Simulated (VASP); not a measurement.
# Fe (P6_3/mmc) in VASP: notebook, part 2 of 2

VASP 6.6.1. Earlier steps stand in the parts before.

## (4) Relaxation of cell and atoms, PBEsol, target pressure 12.5 GPa, at which the enthalpy is minimised

This run uses another cell than the first one, of 9.86 Å³/atom.

INCAR reads:

```
SYSTEM = Fe
PREC = Accurate
ENCUT = 600
EDIFF = 1E-7
ISMEAR = 0
SIGMA = 0.1
LREAL = .False.
LASPH = .True.
NELM = 120
ALGO = Normal
ISIF = 3
LWAVE = .False.
LCHARG = .False.
GGA = PS
IBRION = 2
NSW = 100
EDIFFG = -0.002
PSTRESS = 125.0
GGA_COMPAT = .False.
NELMIN = 4
```

KPOINTS reads:

```
Automatic mesh
0
Gamma
  27 27 16
  0 0 0
```

POSCAR reads:

```
Fe
1.0
    2.4341575853      0.0000000000      0.0000000000
   -1.2170787927      2.1080423057      0.0000000000
    0.0000000000      0.0000000000      3.8419344700
Fe
2
Direct
    0.3333333300      0.6666666700      0.2500000000
    0.6666666700      0.3333333300      0.7500000000
```

Potentials or basis: VASP PAW PBE potentials, release 64 (Fe).

Command:

```console
$ cat potpaw_PBE.64/Fe/POTCAR > POTCAR
$ mpirun -np 1 vasp_std > vasp.out
```

OUTCAR:

```text
SYSTEM = Fe
   PREC = Accurate
   ENCUT = 600
   EDIFF = 1E-7
   ISMEAR = 0
   LREAL = .False.
   LASPH = .True.
   NELM = 120
   ISIF = 3
   GGA = PS
   IBRION = 2
   NSW = 100
   EDIFFG = -0.002
   PSTRESS = 125.0
   NELMIN = 4

 ion  position               nearest neighbor table
   1  0.333  0.667  0.250-   2 2.38   2 2.38   2 2.38   2 2.38   2 2.38   2 2.38
   2  0.667  0.333  0.750-   1 2.38   1 2.38   1 2.38   1 2.38   1 2.38   1 2.38

  LATTYP: Found a hexagonal cell.
 ALAT       =     2.4341575853
 C/A-ratio  =     1.5783425417

  Lattice vectors:

 A1 = (   2.4341575853,   0.0000000000,   0.0000000000)
 A2 = (  -1.2170787927,   2.1080423057,   0.0000000000)
 A3 = (   0.0000000000,   0.0000000000,   3.8419344700)

Analysis of symmetry for initial positions (statically):
=====================================================================
 Subroutine PRICEL returns:
 Original cell was already a primitive cell.

 Routine SETGRP: Setting up the symmetry group for a
 hexagonal supercell.

 Subroutine GETGRP returns: Found 24 space group operations
 (whereof 12 operations were pure point group operations)
 out of a pool of 24 trial point group operations.

The static configuration has the point symmetry D_3d.
 The point group associated with its full space group is D_6h.

Analysis of symmetry for dynamics (positions and initial velocities):
=====================================================================
 Subroutine PRICEL returns:
 Original cell was already a primitive cell.

 Routine SETGRP: Setting up the symmetry group for a
 hexagonal supercell.

 Subroutine GETGRP returns: Found 24 space group operations
 (whereof 12 operations were pure point group operations)
 out of a pool of 24 trial point group operations.

The dynamic configuration has the point symmetry D_3d.
 The point group associated with its full space group is D_6h.

 Subroutine INISYM returns: Found 24 space group operations
 (whereof 12 operations are pure point group operations),
 and found     1 'primitive' translations

----------------------------------------------------------------------------------------

                                     Primitive cell

  volume of cell :      19.7141

  direct lattice vectors                    reciprocal lattice vectors
     2.434157585  0.000000000  0.000000000     0.410819746  0.237186891  0.000000000
    -1.217078793  2.108042306  0.000000000     0.000000000  0.474373781  0.000000000
     0.000000000  0.000000000  3.841934470     0.000000000  0.000000000  0.260285543

  length of vectors
     2.434157585  2.434157585  3.841934470     0.474373781  0.474373781  0.260285543

  position of ions in fractional coordinates (direct lattice)
     0.333333330  0.666666670  0.250000000
     0.666666670  0.333333330  0.750000000

  ion indices of the primitive-cell ions
   primitive index   ion index
                 1           1
                 2           2

----------------------------------------------------------------------------------------

 KPOINTS: Automatic mesh
[... 51 lines left out ...]
   number of dos      NEDOS =    301   number of ions     NIONS =      2
   total plane-waves  NPLWV =  12800
   dimension x,y,z NGX =    20 NGY =   20 NGZ =   32
   dimension x,y,z NGXF=    40 NGYF=   40 NGZF=   64
   ions per type =               2
   NGX,Y,Z   is equivalent  to a cutoff of  13.66, 13.66, 13.85 a.u.
   NGXF,Y,Z  is equivalent  to a cutoff of  27.32, 27.32, 27.69 a.u.
 SYSTEM =  Fe
   PREC   = accura    normal or accurate (medium, high low for compatibility)
   ISTART =      0    job   : 0-new  1-cont  2-samecut
   ICHARG =      2    charge: 1-file 2-atom 10-const
   ISPIN  =      1    spin polarized calculation?
   LNONCOLLINEAR =      F non collinear calculations
   LSORBIT =      F    spin-orbit coupling
   LASPH  =      T    aspherical Exc in radial PAW
   ENCUT  =  600.0 eV  44.10 Ry    6.64 a.u.   4.86  4.86  7.67*2*pi/ulx,y,z
   NELM   =    120;   NELMIN=  4; NELMDL= -5     # of ELM steps
   EDIFF  = 0.1E-06   stopping-criterion for ELM
   LREAL  =      F    real-space projection
   EDIFFG = -.2E-02   stopping-criterion for IOM
   NSW    =    100    number of steps for IOM
   IBRION =      2    ionic relax: 0-MD 1-quasi-New 2-CG
   NFREE  =      1    steps in history (QN), initial steepest desc. (CG)
   ISIF   =      3    stress and relaxation
   ISYM   =      2    0-nonsym 1-usesym 2-fastsym
   POTIM  = 0.5000    time-step for ionic-motion
   TEBEG  =    0.0;   TEEND  =   0.0 temperature during run
   PSTRESS=  125.0 pullay stress
   NELECT =      16.0000    total number of electrons
   NUPDOWN=      -1.0000    fix difference up-down
   EMIN   =  10.00;   EMAX   =-10.00  energy-range for DOS
   EFERMI =   0.00;   METHOD = LEGACY
   ISMEAR =     0;   SIGMA  =   0.10  broadening in eV -4-tet -1-fermi 0-gaus
   EFERMI_NEDOS =   21; number of points for ismear=-14 and -15
   IALGO  =     38    algorithm
   IMIX   =      4    mixing-type and parameters
     AMIX     =   0.40;   BMIX     =  1.00
     AMIX_MAG =   1.60;   BMIX_MAG =  1.00
  volume/ion in A,a.u.               =       9.86        66.52
  Fermi-wavevector in a.u.,A,eV,Ry     =   1.527058  2.885721 31.727505  2.331906
  Thomas-Fermi vector in A             =   2.635006
   LORBIT       =      0    0 simple, 1 ext, 2 COOP (PROOUT), +10 PAW based schemes
   GGA     = PS    functional components
   LHFCALC =     F    Hartree Fock is set to
   AEXX    =    0.0000 exact exchange contribution
   IVDW    =     0    specifies the selected vdW correction
   LEPSILON=     F    determine dielectric tensor
   LRPA    =     F    only Hartree local field effects (RPA)
 conjugate gradient relaxation of ions
 non-spin polarized calculation
 Gauss-broadening in eV      SIGMA  =   0.10
  energy-cutoff  :      600.00
  volume of cell :       19.71
 maximum number of plane-waves:       693
 NGX is ok and might be reduce to    20
   NGX =  9   NGY =  9   NGZ = 15

--------------------------------------- Ionic step        1  -------------------------------------------

 number of electron      15.9999994 magnetization

 Free energy of the ion-electron system (eV)
  ---------------------------------------------------
  ext. energy  EPLUGINS =         0.00000000
  ---------------------------------------------------
  free energy    TOTEN  =       -17.87583428 eV

  energy without entropy =      -17.86364615  energy(sigma->0) =      -17.86974022

------------------------ aborting loop because EDIFF is reached ----------------------------------------

  FORCE on cell =-STRESS in cart. coord.  units (eV):
  Direction    XX          YY          ZZ          XY          YZ          ZX
  --------------------------------------------------------------------------------------
  -------------------------------------------------------------------------------------
  Total       -0.2643408     -0.2643408     -0.1917164      0.0000000     -0.0000000      0.0000000
  in kB      -21.4830964    -21.4830964    -15.5808757      0.0000000     -0.0000000      0.0000000
  external PRESSURE =    -144.5156895 kB  Pullay stress =     125.0000000 kB
[... 291 lines left out ...]
--------------------------------------- Ionic step        9  -------------------------------------------

 number of electron      16.0000001 magnetization

 Free energy of the ion-electron system (eV)
  ---------------------------------------------------
  ext. energy  EPLUGINS =         0.00000000
  ---------------------------------------------------
  free energy    TOTEN  =       -17.85077157 eV

  energy without entropy =      -17.83930106  energy(sigma->0) =      -17.84503632

 E-fermi :   7.6280     XC(G=0): -14.3977

 val. band max:        7.6273388896   @ k =   0.2593   0.0000   0.2500
 cond. band min:       7.6284951869   @ k =   0.2593   0.2222   0.2500
 fundamental gap:      0.0011562974
 Fermi energy:         7.6279685005

 k-point     1 :       0.0000    0.0000    0.0000
  band No.  band energies     occupation
      1      -1.7718      2.00000
      2       2.1941      2.00000
      3       5.7696      2.00000
      4       5.7696      2.00000
      5       5.9115      2.00000
      6       6.2950      2.00000
      7       6.2950      2.00000
      8       6.6869      2.00000
      9       6.6869      2.00000
     10       8.1606      0.00000
     11       8.4242      0.00000
     12       8.4242      0.00000
[... 331 lines left out ...]
 k-point    24 :       0.3704    0.0370    0.0000
  band No.  band energies     occupation
      1       2.2696      2.00000
      2       2.9281      2.00000
      3       3.2649      2.00000
      4       4.9359      2.00000
      5       5.5384      2.00000
      6       6.0318      2.00000
      7       6.2364      2.00000
      8       8.2171      0.00000
      9       8.3383      0.00000
     10       8.8045      0.00000
     11       9.0067      0.00000
     12      15.4872      0.00000

 [... further k-points ...]
[... 5 lines left out ...]
  --------------------------------------------------------------------------------------
  -------------------------------------------------------------------------------------
  Total        1.4769671      1.4769671      1.4770957     -0.0000000     -0.0000000      0.0000000
  in kB      125.1603687    125.1603687    125.1712710     -0.0000000     -0.0000000      0.0000000
  external PRESSURE =       0.1640028 kB  Pullay stress =     125.0000000 kB
[... 21 lines left out ...]
  energy  without entropy=      -17.8393010617  energy(sigma->0) =      -17.84503632

  enthalpy is  TOTEN    =       -16.3756969478 eV   P V=        1.4750746229

 reached required accuracy - stopping structural energy minimisation
```

Run time: 14 min. Hardware: 1 thread of Oxide Virtual Turin-like, shared host; peak memory 0.28 GiB.

Results:

```
Free energy                                                : -17.8508 eV
Relaxed volume                                             : 9.45 Å³/atom
Relaxed cell                                               : a = 2.399 Å, b = 2.399 Å, c = 3.795 Å, α = 90.00°, β = 90.00°, γ = 120.00°
Space group after relaxing (to 0.1 Å)                      : P6_3/mmc (No. 194)
Energy change on relaxing (the run minimises the enthalpy) : +12.5 meV/atom
Ionic steps                                                : 9
Pressure after relaxing                                    : 12.5 GPa
Band gap on the k mesh                                     : zero (bands 8 and 9 overlap by 2.16 eV)
```

The path:
```csv
step,energy change (eV),largest force (eV/Å),pressure (GPa),volume (Å³)
1,0.0000,0.0000,-1.95,19.71
2,0.3462,0.0000,54.20,17.28
3,0.0232,0.0000,12.03,18.93
4,0.0248,0.0000,12.45,18.91
5,0.0260,0.0000,12.77,18.90
6,0.0231,0.0000,11.99,18.93
7,0.0243,0.0000,12.32,18.92
8,0.0257,0.0000,12.67,18.90
9,0.0251,0.0000,12.52,18.91
```

Final structure:
```
Fe
1.0
     2.39859    0.00000    0.00000
    -1.19929    2.07724    0.00000
     0.00000    0.00000    3.79465
Fe
2
Cartesian
  0.0000 1.3848 0.9487
  1.1993 0.6924 2.8460
```

Caveat: the cell is relaxed towards a set pressure, so the run minimises the enthalpy, not the energy; the PAW data sets were made with another functional, which shifts forces and pressure a little; the run has no spin polarisation. Spin polarisation is off, so any magnetic state and its effect on volume and gap are missing.

## (5) Overview

| cell | gap on the mesh (eV) | pressure (GPa) |
| --- | --- | --- |
| relaxed to 3 GPa from a = 2.411, b = 2.411, c = 3.814 Å, angles 90.0, 90.0, 120.0°, 2 atoms | none | 3.0 |
| relaxed to 1e-06 GPa from a = 2.421, b = 2.421, c = 3.830 Å, angles 90.0, 90.0, 120.0°, 2 atoms | none | 0.0 |
| relaxed to 12.5 GPa from a = 2.434, b = 2.434, c = 3.842 Å, angles 90.0, 90.0, 120.0°, 2 atoms | none | 12.5 |

Alike in all rows: task relaxation of cell and atoms; level PBEsol; potentials or basis VASP PAW PBE potentials, release 64 (Fe); no spin polarisation; k mesh 27 × 27 × 16; cutoff (eV) 600; smearing gaussian 0.1 eV.

Caveats: the cell is relaxed towards a set pressure, so the run minimises the enthalpy, not the energy; the PAW data sets were made with another functional, which shifts forces and pressure a little; the run has no spin polarisation.

Total energies depend on the potentials used, so only differences within one code and one set of settings carry meaning.
